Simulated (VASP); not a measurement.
## ZrH3: single point with PBE

Crystal: ZrH3.

```xyz
4
Lattice="-2.0009 2.0009 2.0009 2.0009 -2.0009 2.0009 2.0009 2.0009 -2.0009" Properties=species:S:1:pos:R:3 pbc="T T T"
Zr    0.0000    0.0000    0.0000
H     2.0009    0.0000    0.0000
H     0.0000    2.0009    0.0000
H     0.0000    0.0000    2.0009
```

The cell was generated, and may not be a known phase.

- Program: VASP 6.6.1
- Task: single point
- Functional: PBE
- Potentials or basis: VASP PAW PBE potentials, release 64 (Zr_sv, H)
- Cutoff: 500 eV
- k mesh: 6 × 6 × 6
- Occupations: gaussian, width 0.1 eV
- Spin: no spin polarisation
- Dipole correction: no
- Further INCAR settings: ALGO = Normal; EDIFF = 1e-06; NBANDS = 16

```yaml
Pressure: -0.1 GPa
Band_gap_on_the_k_mesh: zero (an odd number of electrons rules out a gap without spin polarisation)
```

Levels at points of the mesh, in eV from the Fermi level:
| k point | band 3 | band 4 | band 5 | band 6 | band 7 | band 8 | band 9 | band 10 | band 11 | band 12 |
| --- | --- | --- | --- | --- | --- | --- | --- | --- | --- | --- |
| (0.00, 0.00, 0.00) | -27.46 | -27.46 | -10.16 | -2.80 | -2.80 | 0.07 | 0.07 | 0.07 | 8.22 | 8.22 |
| (0.50, 0.00, 0.00) | -27.58 | -27.50 | -6.73 | -5.82 | -1.47 | -0.64 | 0.59 | 1.56 | 3.59 | 4.70 |
| (0.50, 0.50, 0.50) | -27.72 | -27.72 | -7.42 | -7.42 | 0.80 | 3.14 | 3.14 | 3.14 | 3.25 | 3.25 |

It took 9.4 s on 1 thread of Intel(R) Xeon(R) Processor (Emerald Rapids), on a shared host, peak memory 0.15 GiB.

Caveat: the k points lie up to 0.37 Å⁻¹ apart, too coarse for converged energies and pressures of a metal; an odd number of electrons without spin polarisation forces a metal; a magnetic or distorted state may lie lower.
